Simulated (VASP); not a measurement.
# C62N (a cell with a defect) in VASP: single point with PBEsol

Aim: the single point of C62N (a cell with a defect) with PBEsol.

Program: VASP 6.6.1. These are calculated values, not measurements. Logs are shortened: lines on timing, memory, paths and dates and some standing lists are left out, and cuts for length are marked.

### 1 The cell of the first run

The cell holds a defect, 63 atoms: a = 7.140 Å, b = 7.140 Å, c = 7.140 Å, α = 90.00°, β = 90.00°, γ = 90.00°.

### 2 Single point, PBEsol

INCAR reads:

```
SYSTEM = C62N
PREC = Accurate
ENCUT = 520
EDIFF = 1E-6
ISMEAR = 0
SIGMA = 0.05
LREAL = Auto
LASPH = .TRUE.
NELM = 80
ALGO = Normal
ISIF = 2
LWAVE = .FALSE.
LCHARG = .TRUE.
GGA = PS
LELF = .TRUE.
LVHAR = .TRUE.
NELECT = 252.0
NBANDS = 164
```

KPOINTS reads:

```
Automatic mesh
0
G
  2 2 2
  0 0 0
```

POSCAR reads:

```
C62N
1.0
    7.1400000000      0.0000000000      0.0000000000
    0.0000000000      7.1400000000      0.0000000000
    0.0000000000      0.0000000000      7.1400000000
C N
62 1
Direct
    0.5001372549     -0.0013791317      0.0011987395
    0.6253428571      0.1226602241      0.1266294118
    0.7479735294      0.2473617647     -0.0002560224
    0.8749215686      0.3758421569      0.1262789916
    0.7509949580     -0.0021382353      0.2524732493
    0.8753659664      0.1242085434      0.3756759104
    0.0005315126     -0.0018977591      0.0011886555
    0.1245918768      0.1240792717      0.1256536415
    0.2495497199      0.2488819328     -0.0004204482
    0.3756120448      0.3733012605      0.1244477591
    0.4984424370      0.4978724090     -0.0016207283
    0.6261854342      0.6233429972      0.1270729692
    0.7513953782      0.7469540616      0.0018310924
    0.8756183473      0.8687693277      0.1305710084
    0.2504380952      0.0002756303      0.2496787115
    0.3725400560      0.1263901961      0.3759568627
    0.4989644258      0.2478584034      0.2496921569
    0.6266745098      0.3758364146      0.3765708683
    0.7374294118      0.4889810924      0.2384526611
    0.4968739496      0.0023873950      0.5020914566
    0.6236698880      0.1244418768      0.6264341737
    0.7504953782      0.2495942577      0.5001798319
    0.8717390756      0.3730483193      0.6258250700
    0.7479609244     -0.0002652661      0.7524633053
    0.8740582633      0.1227396359      0.8768096639
    0.0000805322      0.4989561625     -0.0004261905
    0.1252001401      0.6226823529      0.1258889356
    0.2509528011      0.7504553221     -0.0010071429
    0.3753719888      0.8739900560      0.1259154062
   -0.0014796919      0.2507166667      0.2501537815
    0.1222460784      0.3805429972      0.3722581232
    0.2518543417      0.4998978992      0.2483324930
    0.3760871148      0.6244726891      0.3749296919
    0.5003528011      0.7488005602      0.2512028011
    0.6246189076      0.8740780112      0.3765410364
   -0.0003397759     -0.0006500000      0.5001766106
    0.1235070028      0.1255364146      0.6246775910
    0.2462554622      0.2532582633      0.4996352941
    0.3732680672      0.3754859944      0.6242953782
    0.4998200280      0.4996303922      0.5000053221
    0.6261483193      0.6236306723      0.6236366947
    0.7347526611      0.7632935574      0.5115268908
    0.8746302521      0.8727565826      0.6232784314
    0.2491014006      0.0003427171      0.7503581232
    0.3745743697      0.1240082633      0.8756072829
    0.4982033613      0.2497396359      0.7500512605
    0.6240815126      0.3735463585      0.8750880952
    0.7507623249      0.4997414566      0.7492306723
    0.8755570028      0.6234784314      0.8750137255
    0.0106746499      0.7550154062      0.2435238095
    0.1245826331      0.8722354342      0.3771120448
    0.1239266106      0.6259022409      0.6203212885
    0.2516043417      0.7500969188      0.5001498599
    0.3750110644      0.8753410364      0.6265110644
   -0.0007896359      0.2498004202      0.7496763305
    0.1241096639      0.3743481793      0.8743287115
    0.2475670868      0.4995746499      0.7476953782
    0.3739247899      0.6240490196      0.8744235294
    0.4989106443      0.7503577031      0.7522424370
    0.6255218487      0.8730079832      0.8773156863
   -0.0013956583      0.7482147059      0.7481691877
    0.1245700280      0.8739267507      0.8749668067
   -0.0004497199      0.5137428571      0.4812434174
```

Potentials or basis: VASP PAW PBE potentials, release 64 (C, N).

Launch:

```bash
$ cat potpaw_PBE.64/C/POTCAR potpaw_PBE.64/N/POTCAR > POTCAR
$ mpirun -np 1 vasp_std > vasp.out
```

OUTCAR:

```text
SYSTEM = C62N
   PREC = Accurate
   ENCUT = 520
   EDIFF = 1E-6
   ISMEAR = 0
   LREAL = Auto
   LASPH = .TRUE.
   NELM = 80
   ISIF = 2
   GGA = PS
   NELECT = 252.0

 ion  position               nearest neighbor table
   1  0.500  0.999  0.001-  29 1.54   2 1.54  60 1.55  45 1.55
   2  0.625  0.123  0.127-   3 1.54  17 1.54   1 1.54   5 1.55
   3  0.748  0.247  1.000-  25 1.54   2 1.54  47 1.54   4 1.57
   4  0.875  0.376  0.126-  19 1.50  30 1.54  26 1.55   3 1.57
   5  0.751  0.998  0.252-   6 1.54  35 1.54  14 1.55   2 1.55
   6  0.875  0.124  0.376-  36 1.54   5 1.54  22 1.54  30 1.55
[... 10 lines left out ...]
  17  0.499  0.248  0.250-  10 1.54  16 1.54   2 1.54  18 1.58
[... 32 lines left out ...]
  50  0.011  0.755  0.244-  14 1.50  27 1.51  51 1.51
  51  0.125  0.872  0.377-  50 1.51  53 1.53  36 1.55  15 1.57
  52  0.124  0.626  0.620-  53 1.53  61 1.55  63 1.55  57 1.56
  53  0.252  0.750  0.500-  52 1.53  51 1.53  54 1.55  33 1.55
  54  0.375  0.875  0.627-  20 1.54  59 1.54  44 1.54  53 1.55
  55  0.999  0.250  0.750-  37 1.54  56 1.54  23 1.54  25 1.56
  56  0.124  0.374  0.874-  26 1.54  55 1.54  57 1.55   9 1.55
  57  0.248  0.500  0.748-  39 1.54  56 1.55  52 1.56  58 1.56
  58  0.374  0.624  0.874-  59 1.54  28 1.54  11 1.54  57 1.56
  59  0.499  0.750  0.752-  58 1.54  60 1.54  54 1.54  41 1.58
  60  0.626  0.873  0.877-  24 1.54  59 1.54   1 1.55  13 1.55
  61  0.999  0.748  0.748-  43 1.54  49 1.54  52 1.55  62 1.56
  62  0.125  0.874  0.875-  28 1.54   7 1.54  44 1.55  61 1.56
  63  1.000  0.514  0.481-  31 1.51  52 1.55  23 1.71

  LATTYP: Found a simple cubic cell.
 ALAT       =     7.1400000000

  Lattice vectors:

 A1 = (   7.1400000000,   0.0000000000,   0.0000000000)
 A2 = (   0.0000000000,   7.1400000000,   0.0000000000)
 A3 = (   0.0000000000,   0.0000000000,   7.1400000000)

Analysis of symmetry for initial positions (statically):
=====================================================================
 Subroutine PRICEL returns:
 Original cell was already a primitive cell.

 Routine SETGRP: Setting up the symmetry group for a
 simple cubic supercell.

 Subroutine GETGRP returns: Found  1 space group operations
 (whereof  1 operations were pure point group operations)
 out of a pool of 48 trial point group operations.

The static configuration has the point symmetry C_1 .

Analysis of symmetry for dynamics (positions and initial velocities):
=====================================================================
 Subroutine PRICEL returns:
 Original cell was already a primitive cell.

 Routine SETGRP: Setting up the symmetry group for a
 simple cubic supercell.

 Subroutine GETGRP returns: Found  1 space group operations
 (whereof  1 operations were pure point group operations)
 out of a pool of 48 trial point group operations.

The dynamic configuration has the point symmetry C_1 .

 Subroutine INISYM returns: Found  1 space group operations
 (whereof  1 operations are pure point group operations),
 and found     1 'primitive' translations

----------------------------------------------------------------------------------------

                                     Primitive cell

  volume of cell :     363.9943

  direct lattice vectors                    reciprocal lattice vectors
     7.140000000  0.000000000  0.000000000     0.140056022  0.000000000  0.000000000
     0.000000000  7.140000000  0.000000000     0.000000000  0.140056022  0.000000000
     0.000000000  0.000000000  7.140000000     0.000000000  0.000000000  0.140056022

  length of vectors
     7.140000000  7.140000000  7.140000000     0.140056022  0.140056022  0.140056022

  position of ions in fractional coordinates (direct lattice)
     0.500137255  0.998620868  0.001198739
     0.625342857  0.122660224  0.126629412
     0.747973529  0.247361765  0.999743978
     0.874921569  0.375842157  0.126278992
     0.750994958  0.997861765  0.252473249
     0.875365966  0.124208543  0.375675910
[... 55 lines left out ...]
     0.124570028  0.873926751  0.874966807
     0.999550280  0.513742857  0.481243417

  ion indices of the primitive-cell ions
   primitive index   ion index
                 1           1
                 2           2
                 3           3
                 4           4
                 5           5
                 6           6
[... 55 lines left out ...]
                62          62
                63          63

----------------------------------------------------------------------------------------

 KPOINTS: Automatic mesh

Automatic generation of k-mesh.
 Grid dimensions read from file:
 generate k-points for:    2    2    2

 Generating k-lattice:

  Cartesian coordinates                     Fractional coordinates (reciprocal lattice)
     0.070028011  0.000000000  0.000000000     0.500000000  0.000000000  0.000000000
     0.000000000  0.070028011  0.000000000     0.000000000  0.500000000  0.000000000
     0.000000000  0.000000000  0.070028011     0.000000000  0.000000000  0.500000000

  Length of vectors
     0.070028011  0.070028011  0.070028011

  Shift w.r.t. Gamma in fractional coordinates (k-lattice)
     0.000000000  0.000000000  0.000000000

 Subroutine IBZKPT returns following result:
 ===========================================

 Found      8 irreducible k-points:

 Following reciprocal coordinates:
            Coordinates               Weight
  0.000000  0.000000  0.000000      1.000000
  0.500000  0.000000  0.000000      1.000000
  0.000000  0.500000  0.000000      1.000000
  0.000000  0.000000  0.500000      1.000000
  0.500000  0.500000  0.000000      1.000000
  0.000000  0.500000  0.500000      1.000000
  0.500000  0.000000  0.500000      1.000000
  0.500000  0.500000  0.500000      1.000000
   k-points           NKPTS =      8   k-points in BZ     NKDIM =      8   number of bands    NBANDS=    164
   number of dos      NEDOS =    301   number of ions     NIONS =     63
   total plane-waves  NPLWV = 157464
   dimension x,y,z NGX =    54 NGY =   54 NGZ =   54
   dimension x,y,z NGXF=   108 NGYF=  108 NGZF=  108
   ions per type =              62   1
   NGX,Y,Z   is equivalent  to a cutoff of  12.57, 12.57, 12.57 a.u.
   NGXF,Y,Z  is equivalent  to a cutoff of  25.15, 25.15, 25.15 a.u.
 SYSTEM =  C62N
   PREC   = accura    normal or accurate (medium, high low for compatibility)
   ISTART =      0    job   : 0-new  1-cont  2-samecut
   ICHARG =      2    charge: 1-file 2-atom 10-const
   ISPIN  =      1    spin polarized calculation?
   LNONCOLLINEAR =      F non collinear calculations
   LSORBIT =      F    spin-orbit coupling
   LASPH  =      T    aspherical Exc in radial PAW
   ENCUT  =  520.0 eV  38.22 Ry    6.18 a.u.  13.28 13.28 13.28*2*pi/ulx,y,z
   NELM   =     80;   NELMIN=  2; NELMDL= -5     # of ELM steps
   EDIFF  = 0.1E-05   stopping-criterion for ELM
   LREAL  =      T    real-space projection
   EDIFFG = 0.1E-04   stopping-criterion for IOM
   NSW    =      0    number of steps for IOM
   IBRION =     -1    ionic relax: 0-MD 1-quasi-New 2-CG
   NFREE  =      0    steps in history (QN), initial steepest desc. (CG)
   ISIF   =      2    stress and relaxation
   ISYM   =      2    0-nonsym 1-usesym 2-fastsym
   POTIM  = 0.5000    time-step for ionic-motion
   TEBEG  =    0.0;   TEEND  =   0.0 temperature during run
   PSTRESS=    0.0 pullay stress
   NELECT =     252.0000    total number of electrons
   NUPDOWN=      -1.0000    fix difference up-down
   EMIN   =  10.00;   EMAX   =-10.00  energy-range for DOS
   EFERMI =   0.00;   METHOD = LEGACY
   ISMEAR =     0;   SIGMA  =   0.05  broadening in eV -4-tet -1-fermi 0-gaus
   EFERMI_NEDOS =   21; number of points for ismear=-14 and -15
   IALGO  =     38    algorithm
   IMIX   =      4    mixing-type and parameters
     AMIX     =   0.40;   BMIX     =  1.00
     AMIX_MAG =   1.60;   BMIX_MAG =  1.00
  volume/ion in A,a.u.               =       5.78        38.99
  Fermi-wavevector in a.u.,A,eV,Ry     =   1.448250  2.736795 28.537232  2.097427
  Thomas-Fermi vector in A             =   2.566112
   LORBIT       =      0    0 simple, 1 ext, 2 COOP (PROOUT), +10 PAW based schemes
   GGA     = PS    functional components
   LHFCALC =     F    Hartree Fock is set to
   AEXX    =    0.0000 exact exchange contribution
   IVDW    =     0    specifies the selected vdW correction
   LEPSILON=     F    determine dielectric tensor
   LRPA    =     F    only Hartree local field effects (RPA)
 non-spin polarized calculation
 Gauss-broadening in eV      SIGMA  =   0.05
  energy-cutoff  :      520.00
  volume of cell :      363.99
 maximum number of plane-waves:      9808
 NGX is ok and might be reduce to    54

 number of electron     251.9999996 magnetization

 Free energy of the ion-electron system (eV)
  ---------------------------------------------------
  ext. energy  EPLUGINS =         0.00000000
  ---------------------------------------------------
  free energy    TOTEN  =      -608.90224309 eV

  energy without entropy =     -608.90224293  energy(sigma->0) =     -608.90224301

 E-fermi :  10.2350     XC(G=0): -13.3174

 val. band max:       10.0712048747   @ k =   0.0000   0.0000   0.0000
 cond. band min:      10.3998312531   @ k =   0.5000   0.5000   0.0000
 fundamental gap:      0.3286263784
 Fermi energy:        10.2350005675

 k-point     1 :       0.0000    0.0000    0.0000
  band No.  band energies     occupation
      1     -12.0322      2.00000
      2     -10.0484      2.00000
      3      -9.8274      2.00000
      4      -9.8068      2.00000
      5      -9.7630      2.00000
      6      -9.7503      2.00000
[... 1117 lines left out ...]
    137      15.3436      0.00000
    138      15.3699      0.00000
 [bands above 138 left out]

------------------------ aborting loop because EDIFF is reached ----------------------------------------

  FORCE on cell =-STRESS in cart. coord.  units (eV):
  Direction    XX          YY          ZZ          XY          YZ          ZX
  --------------------------------------------------------------------------------------
  -------------------------------------------------------------------------------------
  Total      -23.3305751    -27.7331790    -28.4729796     -3.1028570     -1.2195809      2.2002977
  in kB     -102.6931300   -122.0718713   -125.3282179    -13.6577042     -5.3681737      9.6849500
  external PRESSURE =    -116.6977397 kB  Pullay stress =       0.0000000 kB

 VOLUME and BASIS-vectors are now :
 -----------------------------------------------------------------------------
  energy-cutoff  :      520.00
  volume of cell :      363.99
      direct lattice vectors                 reciprocal lattice vectors
     7.140000000  0.000000000  0.000000000     0.140056022  0.000000000  0.000000000
     0.000000000  7.140000000  0.000000000     0.000000000  0.140056022  0.000000000
     0.000000000  0.000000000  7.140000000     0.000000000  0.000000000  0.140056022

 POSITION                                       TOTAL-FORCE (eV/Angst)
 -----------------------------------------------------------------------------------
      3.57098      7.13015      0.00856        -0.027874      0.031502     -0.040866
      4.46495      0.87579      0.90413        -0.028470      0.065299     -0.053293
      5.34053      1.76616      7.13817         0.004726      0.083384     -0.016173
      6.24694      2.68351      0.90163         0.014736      0.163884      0.078615
      5.36210      7.12473      1.80266        -0.044367      0.120133     -0.084344
      6.25011      0.88685      2.68233        -0.045923      0.035634     -0.020600
[... 55 lines left out ...]
      0.88943      6.23984      6.24726        -0.042343     -0.030404     -0.088074
      7.13679      3.66812      3.43608         1.125688     -2.727220      3.689934
 -----------------------------------------------------------------------------------
    total drift:                                0.052860      0.077992      0.010470

  FREE ENERGIE OF THE ION-ELECTRON SYSTEM (eV)
  ---------------------------------------------------
  free  energy   TOTEN  =      -608.9022430902 eV

  energy  without entropy=     -608.9022429346  energy(sigma->0) =     -608.90224301
```

Run time: 11 min. Hardware: 1 thread of Intel Xeon 8481C, shared host; peak memory 0.58 GiB.

Results:

* Free energy: -608.9022 eV
* Largest force: 4.724 eV/Å

Forces in eV/Å, atoms in the order of the input:
```
C   -0.028  0.032 -0.041
C   -0.028  0.065 -0.053
C    0.005  0.083 -0.016
C    0.015  0.164  0.079
C   -0.044  0.120 -0.084
C   -0.046  0.036 -0.021
C   -0.043  0.216 -0.206
C   -0.044  0.088  0.000
C   -0.021  0.031  0.003
C   -0.115  0.069  0.037
C   -0.084  0.044 -0.070
C   -0.144  0.089 -0.154
C   -0.062  0.087 -0.127
C   -0.039  0.295 -0.278
C   -0.033  0.021 -0.059
C    0.065 -0.083  0.020
C   -0.031  0.047 -0.060
C   -0.001  0.129 -0.026
C   -0.211  0.244 -0.227
C    0.007 -0.004 -0.049
C    0.098  0.116 -0.104
C    0.009  0.062 -0.076
C    0.973  0.899 -0.929
C   -0.004  0.016 -0.092
C    0.088  0.176 -0.173
C   -0.050  0.033  0.003
C   -0.362 -0.008  0.185
C   -0.065  0.026  0.008
C   -0.068  0.017 -0.036
C   -0.008  0.086  0.170
C    0.229 -0.381  0.678
C   -0.209  0.069  0.248
C   -0.056  0.029 -0.012
C   -0.078  0.030 -0.052
C   -0.054  0.067 -0.105
C   -0.038  0.038 -0.003
C    0.052 -0.058  0.007
C    0.254 -0.282 -0.030
C    0.079 -0.056  0.036
C   -0.033  0.022 -0.008
C    0.000 -0.001 -0.086
C    0.041  0.017 -0.296
C    0.010 -0.014 -0.088
C   -0.001 -0.021 -0.017
C    0.010  0.006 -0.008
C    0.033 -0.006 -0.006
C    0.089  0.084 -0.117
C    0.008  0.050 -0.069
C   -0.045  0.046 -0.038
C   -0.376  0.891 -0.767
C   -0.304 -0.080 -0.028
C   -0.205 -0.670 -0.141
C   -0.157 -0.138 -0.105
C   -0.098 -0.061 -0.084
C    0.017  0.012 -0.030
C    0.020  0.011  0.016
C    0.129  0.003  0.124
C   -0.049 -0.045 -0.024
C   -0.029  0.038 -0.074
C   -0.036  0.049 -0.076
C   -0.016 -0.085 -0.068
C   -0.042 -0.030 -0.088
N    1.126 -2.727  3.690
```

Caveat: the k points lie up to 0.44 Å⁻¹ apart; the cell carries a net charge on a neutralising background, which shifts energy and pressure; the cell is charged against a uniform background, so pressure and absolute levels hang on convention; the PAW data sets were made with another functional, which shifts forces and pressure a little.
